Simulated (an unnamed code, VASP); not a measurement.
## Two plane-wave programs on Ca3Zr2N

```
Ca Zr N
1.0
     5.33757    0.00000    0.00000
     0.00000    5.33757    0.00000
     0.00000    0.00000    5.02632
Ca Zr N
3 2 1
Direct
  0.00000 0.00000 0.00000
  0.00000 0.50000 0.50000
  0.50000 0.00000 0.50000
  0.00000 0.00000 0.50000
  0.50000 0.50000 0.50000
  0.50000 0.50000 0.00000
```

Alike in both runs: task relaxation of cell and atoms; functional PBE; k mesh 4 × 4 × 4; occupations gaussian, width 0.1 eV; no spin polarisation.

```csv
,VASP,unnamed code
version,VASP 6.6.1,unnamed code
potentials or method,"VASP PAW PBE potentials, release 64 (Ca_sv, Zr_sv, N), cutoff 600 eV","scalar-relativistic, plane waves, PAW"
valence electrons in the cell,59,59
```

```tsv
	VASP	unnamed code	unnamed code less VASP
gap on the k mesh at the Fermi level, each at its own relaxed structure (eV)	none	none	-
relaxed volume (Å³/atom)	31.54	31.16	-0.380
relaxed length of the cell vector where the two differ most in proportion (Å)	6.397	6.369	-0.0286
```

A gap of «none» marks a metal or a gap that the smearing closes.

Noted on VASP's run: the volume moved by over 15 %.

Run times:

- unnamed code: 25 s of wall time on 1 thread of an AMD EPYC 9R45 (Zen 5), started by `dft run input.yaml --threads 1 --pin off --max-ram 2560MiB --backend cpu --events-out ev --progress --plain --runs-dir out`.

Each time is that of a single run on a shared host, so it is rough. The unnamed code's time covers its whole relaxation, of 9 steps. The unnamed code was a development build. These times show the scale of the cost.
